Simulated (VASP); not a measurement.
# Ba8Zr8HO24 (a cell with a defect) in VASP: single point with LDA

Aim: the single point of Ba8Zr8HO24 (a cell with a defect) with LDA.

All numbers are computed with VASP 6.6.1; they aren't measurements. Logs are shortened: lines on timing, memory, paths and dates and some standing lists are left out, and cuts for length are marked.

### Step 1. The cell of the first run

The cell holds a defect, 41 atoms: a = 8.400 Å, b = 8.400 Å, c = 8.400 Å, α = 90.00°, β = 90.00°, γ = 90.00°.

### Step 2. Single point, LDA

Contents of INCAR:

```
SYSTEM = Ba8Zr8HO24
ALGO = Normal
EDIFF = 1E-6
ENCUT = 520
ISIF = 2
ISMEAR = 0
LASPH = .True.
LCHARG = .False.
LREAL = Auto
LWAVE = .False.
NBANDS = 186
NELECT = 320.0
NELM = 100
PREC = Accurate
SIGMA = 0.02
```

Contents of KPOINTS:

```
Automatic mesh
0
Gamma
  2 2 2
  0.5 0.5 0.5
```

Contents of POSCAR:

```
Ba8Zr8HO24
1.0
    8.4000000000      0.0000000000      0.0000000000
    0.0000000000      8.4000000000      0.0000000000
    0.0000000000      0.0000000000      8.4000000000
Ba Zr O H
8 8 24 1
Direct
    0.2496803571      0.2577948810      0.2651167857
    0.2496803571      0.2577948810      0.7348832143
    0.2495522619      0.7491685714      0.2530510714
    0.2495522619      0.7491685714      0.7469489286
    0.7495230952      0.2534480952      0.2579825000
    0.7495230952      0.2534480952      0.7420175000
    0.7495409524      0.7443796429      0.2547859524
    0.7495409524      0.7443796429      0.7452140476
   -0.0142360714     -0.0021827381      0.0000000000
   -0.0010666667     -0.0003409524      0.5000000000
    0.0020844048      0.4960316667      0.0000000000
   -0.0009002381      0.5019291667      0.5000000000
    0.5130732143     -0.0018370238      0.0000000000
    0.5001920238     -0.0003161905      0.5000000000
    0.4972282143      0.4962328571      0.0000000000
    0.5000963095      0.5019958333      0.5000000000
    0.2495116667     -0.0161638095      0.0000000000
    0.2495577381      0.0128726190      0.5000000000
    0.2496521429      0.5287490476      0.0000000000
    0.2496176190      0.4899960714      0.5000000000
    0.7495175000      0.0355476190      0.0000000000
    0.7495520238     -0.0112559524      0.5000000000
    0.7496976190      0.4724204762      0.0000000000
    0.7496103571      0.5125727381      0.5000000000
    0.0403130952      0.2457486905      0.0000000000
   -0.0113009524      0.2508454762      0.5000000000
   -0.0211609524      0.7514028571      0.0000000000
    0.0114765476      0.7498838095      0.5000000000
    0.4595777381      0.2460795238      0.0000000000
    0.5104909524      0.2509170238      0.5000000000
    0.5203294048      0.7516134524      0.0000000000
    0.4877075000      0.7499563095      0.5000000000
   -0.0027394048     -0.0013389286      0.2486830952
   -0.0027394048     -0.0013389286      0.7513169048
   -0.0004319048      0.4989513095      0.2499629762
   -0.0004319048      0.4989513095      0.7500370238
    0.5017063095     -0.0011098810      0.2486978571
    0.5017063095     -0.0011098810      0.7513021429
    0.4997329762      0.4991351190      0.2499805952
    0.4997329762      0.4991351190      0.7500194048
    0.2483922619      0.1019195238      0.0000000000
```

Potentials or basis: VASP PAW LDA potentials, release 64 (Ba_sv, Zr_sv, O, H).

Launch:

```
$ cat potpaw_LDA.64/Ba_sv/POTCAR potpaw_LDA.64/Zr_sv/POTCAR potpaw_LDA.64/O/POTCAR potpaw_LDA.64/H/POTCAR > POTCAR
$ mpirun -np 1 vasp_std > vasp.out
```

OUTCAR:

```text
SYSTEM = Ba8Zr8HO24
   EDIFF = 1E-6
   ENCUT = 520
   ISIF = 2
   ISMEAR = 0
   LASPH = .True.
   LREAL = Auto
   NELECT = 320.0
   NELM = 100
   PREC = Accurate

 ion  position               nearest neighbor table
   1  0.250  0.258  0.265-  41 2.58  20 2.77  25 2.84  29 2.84  18 2.85  35 2.92  39 2.92  30 2.95
                            26 2.95  37 3.04  33 3.04  19 3.18  17 3.20  16 3.54  12 3.54  14 3.61
   2  0.250  0.258  0.735-  41 2.58  20 2.77  25 2.84  29 2.84  18 2.85  36 2.92  40 2.92  30 2.95
                            26 2.95  38 3.04  34 3.04  19 3.18  17 3.20  16 3.54  12 3.54  14 3.61
   3  0.250  0.749  0.253-  19 2.82  28 2.88  32 2.88  17 2.90  35 2.97  39 2.97  33 2.98  37 2.98
                            20 3.01  18 3.03  27 3.11  31 3.11  12 3.61  16 3.61  10 3.63  14 3.63
   4  0.250  0.749  0.747-  19 2.82  28 2.88  32 2.88  17 2.90  36 2.97  40 2.97  34 2.98  38 2.98
                            20 3.01  18 3.03  27 3.11  31 3.11  12 3.61  16 3.61  10 3.63  14 3.63
   5  0.750  0.253  0.258-  21 2.84  23 2.84  30 2.86  26 2.86  39 2.94  35 2.94  24 2.98  37 2.99
                            33 2.99  22 3.01  29 3.26  25 3.27  16 3.59  12 3.59  14 3.61  10 3.61
   6  0.750  0.253  0.742-  21 2.84  23 2.84  30 2.86  26 2.86  40 2.94  36 2.94  24 2.98  38 2.99
                            34 2.99  22 3.01  29 3.26  25 3.27  16 3.59  12 3.59  14 3.61  10 3.61
   7  0.750  0.744  0.255-  24 2.83  31 2.88  27 2.88  22 2.91  39 2.94  35 2.94  33 2.98  37 2.98
                            32 3.01  28 3.01  23 3.13  21 3.25  16 3.57  12 3.58   9 3.61  13 3.62
   8  0.750  0.744  0.745-  24 2.83  31 2.88  27 2.88  22 2.91  40 2.94  36 2.94  34 2.98  38 2.98
                            32 3.01  28 3.01  23 3.13  21 3.25  16 3.57  12 3.58   9 3.61  13 3.62
   9  0.986  0.998  0.000-  21 2.01  27 2.07  33 2.09  34 2.09  25 2.13  17 2.22  41 2.37   8 3.61
                             7 3.61   6 3.64   5 3.64   4 3.71   3 3.71   2 3.83   1 3.83
  10  0.999  1.000  0.500-  22 2.10  28 2.10  18 2.11  33 2.11  34 2.11  26 2.11   1 3.61   2 3.61
                             5 3.61   6 3.61   3 3.63   4 3.63   7 3.64   8 3.64
  11  0.002  0.496  0.000-  19 2.10  35 2.10  36 2.10  25 2.13  23 2.13  27 2.15   1 3.65   2 3.65
                             5 3.65   6 3.65   3 3.66   4 3.66   7 3.67   8 3.67
  12  0.999  0.502  0.500-  28 2.09  24 2.10  35 2.10  36 2.10  20 2.11  26 2.11   1 3.54   2 3.54
                             7 3.58   8 3.58   5 3.59   6 3.59   3 3.61   4 3.61
  13  0.513  0.998  0.000-  21 2.01  31 2.07  37 2.09  38 2.09  29 2.13  17 2.22  41 2.39   8 3.62
                             7 3.62   6 3.64   5 3.64   4 3.71   3 3.71   2 3.82   1 3.82
  14  0.500  1.000  0.500-  22 2.10  32 2.10  18 2.11  37 2.11  38 2.11  30 2.11   1 3.61   2 3.61
                             5 3.61   6 3.61   3 3.63   4 3.63   7 3.64   8 3.64
  15  0.497  0.496  0.000-  19 2.10  39 2.10  40 2.10  29 2.12  23 2.13  31 2.15   1 3.65   2 3.65
                             5 3.65   6 3.65   3 3.66   4 3.66   7 3.66   8 3.66
  16  0.500  0.502  0.500-  32 2.09  24 2.10  39 2.10  40 2.10  20 2.11  30 2.11   1 3.54   2 3.54
                             7 3.57   8 3.57   5 3.59   6 3.59   3 3.61   4 3.61
  17  0.250  0.984  0.000-  41 0.99  13 2.22   9 2.22   4 2.90   3 2.90   2 3.20   1 3.20
  18  0.250  0.013  0.500-  10 2.11  14 2.11   1 2.85   2 2.85   3 3.03   4 3.03
  19  0.250  0.529  0.000-  15 2.10  11 2.10   3 2.82   4 2.82   1 3.18   2 3.18
  20  0.250  0.490  0.500-  16 2.11  12 2.11   1 2.77   2 2.77   3 3.01   4 3.01
  21  0.750  0.036  0.000-   9 2.01  13 2.01   5 2.84   6 2.84   7 3.25   8 3.25
  22  0.750  0.989  0.500-  14 2.10  10 2.10   7 2.91   8 2.91   5 3.01   6 3.01
  23  0.750  0.472  0.000-  11 2.13  15 2.13   5 2.84   6 2.84   7 3.13   8 3.13
[... 15 lines left out ...]
  39  0.500  0.499  0.250-  15 2.10  16 2.10   1 2.92   7 2.94   5 2.94   3 2.97
  40  0.500  0.499  0.750-  15 2.10  16 2.10   2 2.92   8 2.94   6 2.94   4 2.97
  41  0.248  0.102  0.000-  17 0.99   9 2.37  13 2.39   2 2.58   1 2.58

  LATTYP: Found a simple cubic cell.
 ALAT       =     8.4000000000

  Lattice vectors:

 A1 = (   8.4000000000,   0.0000000000,   0.0000000000)
 A2 = (   0.0000000000,   8.4000000000,   0.0000000000)
 A3 = (   0.0000000000,   0.0000000000,   8.4000000000)

Analysis of symmetry for initial positions (statically):
=====================================================================
 Subroutine PRICEL returns:
 Original cell was already a primitive cell.

 Routine SETGRP: Setting up the symmetry group for a
 simple cubic supercell.

 Subroutine GETGRP returns: Found  2 space group operations
 (whereof  2 operations were pure point group operations)
 out of a pool of 48 trial point group operations.

The static configuration has the point symmetry C_1h.

Analysis of symmetry for dynamics (positions and initial velocities):
=====================================================================
 Subroutine PRICEL returns:
 Original cell was already a primitive cell.

 Routine SETGRP: Setting up the symmetry group for a
 simple cubic supercell.

 Subroutine GETGRP returns: Found  2 space group operations
 (whereof  2 operations were pure point group operations)
 out of a pool of 48 trial point group operations.

The dynamic configuration has the point symmetry C_1h.

 Subroutine INISYM returns: Found  2 space group operations
 (whereof  2 operations are pure point group operations),
 and found     1 'primitive' translations
[... 121 lines left out ...]
     0.500000000  0.500000000  0.500000000

 Subroutine IBZKPT returns following result:
 ===========================================

 Found      2 irreducible k-points:

 Following reciprocal coordinates:
            Coordinates               Weight
  0.250000  0.250000  0.250000      4.000000
 -0.250000  0.250000  0.250000      4.000000
   k-points           NKPTS =      2   k-points in BZ     NKDIM =      2   number of bands    NBANDS=    186
   number of dos      NEDOS =    301   number of ions     NIONS =     41
   total plane-waves  NPLWV = 262144
   dimension x,y,z NGX =    64 NGY =   64 NGZ =   64
   dimension x,y,z NGXF=   128 NGYF=  128 NGZF=  128
   ions per type =               8   8  24   1
   NGX,Y,Z   is equivalent  to a cutoff of  12.67, 12.67, 12.67 a.u.
   NGXF,Y,Z  is equivalent  to a cutoff of  25.33, 25.33, 25.33 a.u.
 SYSTEM =  Ba8Zr8HO24
   PREC   = accura    normal or accurate (medium, high low for compatibility)
   ISTART =      0    job   : 0-new  1-cont  2-samecut
   ICHARG =      2    charge: 1-file 2-atom 10-const
   ISPIN  =      1    spin polarized calculation?
   LNONCOLLINEAR =      F non collinear calculations
   LSORBIT =      F    spin-orbit coupling
   LASPH  =      T    aspherical Exc in radial PAW
   ENCUT  =  520.0 eV  38.22 Ry    6.18 a.u.  15.62 15.62 15.62*2*pi/ulx,y,z
   NELM   =    100;   NELMIN=  2; NELMDL= -5     # of ELM steps
   EDIFF  = 0.1E-05   stopping-criterion for ELM
   LREAL  =      T    real-space projection
   EDIFFG = 0.1E-04   stopping-criterion for IOM
   NSW    =      0    number of steps for IOM
   IBRION =     -1    ionic relax: 0-MD 1-quasi-New 2-CG
   NFREE  =      0    steps in history (QN), initial steepest desc. (CG)
   ISIF   =      2    stress and relaxation
   ISYM   =      2    0-nonsym 1-usesym 2-fastsym
   POTIM  = 0.5000    time-step for ionic-motion
   TEBEG  =    0.0;   TEEND  =   0.0 temperature during run
   PSTRESS=    0.0 pullay stress
   NELECT =     320.0000    total number of electrons
   NUPDOWN=      -1.0000    fix difference up-down
   EMIN   =  10.00;   EMAX   =-10.00  energy-range for DOS
   EFERMI =   0.00;   METHOD = LEGACY
   ISMEAR =     0;   SIGMA  =   0.02  broadening in eV -4-tet -1-fermi 0-gaus
   EFERMI_NEDOS =   21; number of points for ismear=-14 and -15
   IALGO  =     38    algorithm
   IMIX   =      4    mixing-type and parameters
     AMIX     =   0.40;   BMIX     =  1.00
     AMIX_MAG =   1.60;   BMIX_MAG =  1.00
  volume/ion in A,a.u.               =      14.46        97.56
  Fermi-wavevector in a.u.,A,eV,Ry     =   1.333047  2.519094 24.177756  1.777015
  Thomas-Fermi vector in A             =   2.461935
   LORBIT       =      0    0 simple, 1 ext, 2 COOP (PROOUT), +10 PAW based schemes
   GGA     = CA    functional components
   LHFCALC =     F    Hartree Fock is set to
   AEXX    =    0.0000 exact exchange contribution
   IVDW    =     0    specifies the selected vdW correction
   LEPSILON=     F    determine dielectric tensor
   LRPA    =     F    only Hartree local field effects (RPA)
 non-spin polarized calculation
 Gauss-broadening in eV      SIGMA  =   0.02
  energy-cutoff  :      520.00
  volume of cell :      592.70
 maximum number of plane-waves:     15987
 NGX is ok and might be reduce to    64
   NGX = 31   NGY = 31   NGZ = 31

 number of electron     319.9999998 magnetization

 Free energy of the ion-electron system (eV)
  ---------------------------------------------------
  ext. energy  EPLUGINS =         0.00000000
  ---------------------------------------------------
  free energy    TOTEN  =      -374.14944999 eV

  energy without entropy =     -374.14944999  energy(sigma->0) =     -374.14944999

 E-fermi :   3.3789     XC(G=0): -11.2037

 val. band max:        3.2483598439   @ k =   0.2500   0.2500   0.2500
 cond. band min:       7.1424543722   @ k =  -0.2500   0.2500   0.2500
 fundamental gap:      3.8940945283
 Fermi energy:         3.3789106047

 k-point     1 :       0.2500    0.2500    0.2500
  band No.  band energies     occupation
      1     -43.4323      2.00000
      2     -43.4280      2.00000
      3     -43.3283      2.00000
      4     -43.3249      2.00000
      5     -43.2416      2.00000
      6     -43.2392      2.00000
[... 164 lines left out ...]
    171       8.5840      0.00000
    172       8.6061      0.00000

 k-point     2 :      -0.2500    0.2500    0.2500
  band No.  band energies     occupation
      1     -43.4323      2.00000
      2     -43.4280      2.00000
      3     -43.3283      2.00000
      4     -43.3249      2.00000
      5     -43.2416      2.00000
      6     -43.2392      2.00000
[... 164 lines left out ...]
    171       8.5844      0.00000
    172       8.6051      0.00000
 [bands above 172 left out]

------------------------ aborting loop because EDIFF is reached ----------------------------------------

  FORCE on cell =-STRESS in cart. coord.  units (eV):
  Direction    XX          YY          ZZ          XY          YZ          ZX
  --------------------------------------------------------------------------------------
  -------------------------------------------------------------------------------------
  Total      -21.7000718    -27.8944677    -21.8482299      0.0705896      0.0000000      0.0000000
  in kB      -58.6588973    -75.4033779    -59.0593934      0.1908155      0.0000000      0.0000000
  external PRESSURE =     -64.3738895 kB  Pullay stress =       0.0000000 kB

 VOLUME and BASIS-vectors are now :
 -----------------------------------------------------------------------------
  energy-cutoff  :      520.00
  volume of cell :      592.70
      direct lattice vectors                 reciprocal lattice vectors
     8.400000000  0.000000000  0.000000000     0.119047619  0.000000000  0.000000000
     0.000000000  8.400000000  0.000000000     0.000000000  0.119047619  0.000000000
     0.000000000  0.000000000  8.400000000     0.000000000  0.000000000  0.119047619

 POSITION                                       TOTAL-FORCE (eV/Angst)
 -----------------------------------------------------------------------------------
      2.09731      2.16548      2.22698         0.001225     -0.024051     -0.027243
      2.09731      2.16548      6.17302         0.001225     -0.024051      0.027243
      2.09624      6.29302      2.12563         0.000320      0.022357     -0.012034
      2.09624      6.29302      6.27437         0.000320      0.022357      0.012034
      6.29599      2.12896      2.16705        -0.000288     -0.011207     -0.015856
      6.29599      2.12896      6.23295        -0.000288     -0.011207      0.015856
[... 33 lines left out ...]
      4.19776      4.19273      6.30016        -0.000714     -0.001032      0.003081
      2.08649      0.85612      0.00000        -0.000289      0.154896      0.000000
 -----------------------------------------------------------------------------------
    total drift:                                0.011270     -0.002182     -0.000006

  FREE ENERGIE OF THE ION-ELECTRON SYSTEM (eV)
  ---------------------------------------------------
  free  energy   TOTEN  =      -374.1494499935 eV

  energy  without entropy=     -374.1494499935  energy(sigma->0) =     -374.14944999
```

Wall time 6.7 min (1 thread of Intel Xeon Platinum 8259CL at 2.50GHz (Skylake/Cascade Lake), shared host); peak memory 0.51 GiB.

What came out:

| Quantity | Value |
| --- | --- |
| Free energy | -374.1494 eV |
| Largest force | 0.155 eV/Å |

Forces on the atoms (eV/Å):
```
Ba   0.001 -0.024 -0.027
Ba   0.001 -0.024  0.027
Ba   0.000  0.022 -0.012
Ba   0.000  0.022  0.012
Ba   0.000 -0.011 -0.016
Ba   0.000 -0.011  0.016
Ba   0.000  0.017 -0.013
Ba   0.000  0.017  0.013
Zr   0.032  0.002  0.000
Zr   0.003 -0.003  0.000
Zr  -0.004  0.001  0.000
Zr  -0.003  0.002  0.000
Zr  -0.031  0.001  0.000
Zr  -0.005 -0.003  0.000
Zr   0.003  0.000  0.000
Zr   0.000  0.002  0.000
O    0.002 -0.121  0.000
O    0.001 -0.019  0.000
O    0.000 -0.038  0.000
O   -0.001  0.036  0.000
O    0.000 -0.023  0.000
O    0.000  0.003  0.000
O   -0.001  0.027  0.000
O   -0.001 -0.012  0.000
O   -0.032 -0.012  0.000
O    0.003 -0.003  0.000
O    0.023 -0.011  0.000
O   -0.008  0.006  0.000
O    0.029 -0.012  0.000
O   -0.006 -0.002  0.000
O   -0.023 -0.012  0.000
O    0.008  0.005  0.000
O    0.007  0.008  0.003
O    0.007  0.008 -0.003
O    0.002 -0.001 -0.002
O    0.002 -0.001  0.002
O   -0.005  0.006  0.002
O   -0.005  0.006 -0.002
O   -0.001 -0.001 -0.003
O   -0.001 -0.001  0.003
H    0.000  0.155  0.000
```

Caveat: the cell carries a net charge on a neutralising background, which shifts energy and pressure; the cell is charged against a uniform background, so pressure and absolute levels hang on convention; spin-orbit coupling is left out, which moves the levels of the heavy elements.
